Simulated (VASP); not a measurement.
Wanted: the native input for a VASP 6.6.1 run.

```
Task                   : single point
Functional             : PBEsol
Dispersion             : D3(BJ)
Potentials or basis    : VASP PAW PBE potentials, release 64 (Nb_sv, C)
Cutoff                 : 600 eV
k mesh                 : 10 × 10 × 10
Occupations            : fermi-dirac, width 0.05 eV
Spin                   : no spin polarisation
Dipole correction      : no
Further INCAR settings : ALGO = Normal; EDIFF = 1e-06; NBANDS = 16
```

The structure of NbC lies in POSCAR:

```
NbC
1.0
    0.0000000000      2.2087743679      2.2087743679
    2.2087743679      0.0000000000      2.2087743679
    2.2087743679      2.2087743679      0.0000000000
Nb C
1 1
Direct
    0.0000000000      0.0000000000      0.0000000000
    0.5000000000      0.5000000000      0.5000000000
```

The input as run:

INCAR

```
SYSTEM = NbC
ALGO = Normal ; EDIFF = 1E-6
ENCUT = 600 ; GGA = PS
GGA_COMPAT = .False. ; ISIF = 2
ISMEAR = -1 ; IVDW = 12
LASPH = .True. ; LCHARG = .False.
LREAL = .False. ; LWAVE = .False.
NBANDS = 16 ; NELM = 120
PREC = Accurate ; SIGMA = 0.05
```

KPOINTS

```
k-points
0
Gamma
  10 10 10
  0 0 0
```

Potentials or basis: VASP PAW PBE potentials, release 64 (Nb_sv, C).

The run is started by

```bash
$ cat potpaw_PBE.64/Nb_sv/POTCAR potpaw_PBE.64/C/POTCAR > POTCAR
$ mpirun -np 1 vasp_std > vasp.out
```

Results of the run:

```json
{
  "Pressure": "-0.6 GPa",
  "Band gap on the k mesh": "zero (an odd number of electrons rules out a gap without spin polarisation)",
  "Dispersion energy per atom": "-0.478 eV"
}
```

Caveat: the PAW data sets were made with another functional, which shifts forces and pressure a little.

Run time: 18 s on 1 thread of Intel(R) Xeon(R) Platinum 8375C CPU @ 2.90GHz (Ice Lake), on a shared host, peak memory 0.17 GiB.
